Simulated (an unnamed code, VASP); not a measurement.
**CaO: VASP beside the unnamed code**

```
CELL_PARAMETERS angstrom
0.00000 2.39755 2.39755
2.39755 0.00000 2.39755
2.39755 2.39755 0.00000
ATOMIC_POSITIONS crystal
Ca 0.00000 0.00000 0.00000
O 0.50000 0.50000 0.50000
```

Alike in both runs: task single point; functional PBE-based screened hybrid with a share of 0.75 of exact exchange and HFSCREEN = 0.5; k mesh 4 × 4 × 4; no spin polarisation.

```csv
,VASP,unnamed code
version,VASP 6.6.1,unnamed code
potentials or method,"VASP PAW PBE potentials, release 64 (Ca_sv, O_h)",plane waves
plane-wave cutoff (eV),1000,420
occupations,"gaussian, width 0.01 eV",fixed
valence electrons in the cell,16,16
```

```tsv
	VASP	unnamed code	unnamed code less VASP
gap on the k mesh at the Fermi level (eV)	6.75	6.76	+0.003
```

VASP's potentials were made for PBE, not for PBE-based screened hybrid. The unnamed code's warnings: stress exchange threshold loose, stress scf threshold loose.

The k mesh is coarse, so the values compare programs but aren't converged.

Time and hardware:

|  | VASP | unnamed code |
| --- | --- | --- |
| wall time | not given | 4.3 s |
| run on | 1 core | 4 threads |
| processor | AMD EPYC 7R43 (Zen 3) | Arm Neoverse N1 |
| launch command | `mpirun -np 1 vasp_std > vasp.out` | `dft run input.yaml --threads 4 --pin off --max-ram 3686MiB --backend cpu --events-out ev --progress --plain --runs-dir out` |

Each run was timed once on a host shared with other jobs, which can slow it. A time includes anything else that the run computed. The unnamed code was a development build.
